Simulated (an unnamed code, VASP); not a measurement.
**W2NCl2 in VASP and in the unnamed code**

```
CELL_PARAMETERS angstrom
3.04864 0.00000 0.00000
-1.52432 2.64020 0.00000
0.00000 0.00000 35.85688
ATOMIC_POSITIONS crystal
W 0.33333 0.66667 0.50651
W 0.66667 0.33333 0.44170
N 0.00000 0.00000 0.47411
Cl 0.00000 0.00000 0.55975
Cl 0.00000 0.00000 0.38846
```

Change from the starting cell: biaxial strain -0.020, atoms relaxed.

Alike in both runs: functional PBE; dispersion D3(BJ); k mesh 15 × 15 × 1; occupations gaussian, width 0.1 eV; no spin polarisation.

The unnamed code relaxed the structure, and its values are those at the end. VASP's run is a single point on that final structure, the one shown.

|  | VASP | unnamed code |
| --- | --- | --- |
| version | VASP 6.6.1 | unnamed code |
| potentials or method | VASP PAW PBE potentials, release 64 (W_sv, N, Cl) | scalar-relativistic, plane waves, PAW |
| plane-wave cutoff (eV) | 520 | 420 |
| valence electrons in the cell | 47 | 47 |

```csv
,VASP,unnamed code,unnamed code less VASP
gap on the k mesh at the Fermi level (eV),none,none,-
rms of the force components (eV/Å),0.034,0.001,-0.0323
```

A gap of «none» marks a metal or a gap that the smearing closes. The unnamed code's warnings: stress scf threshold loose.

Spin-orbit coupling is off throughout.
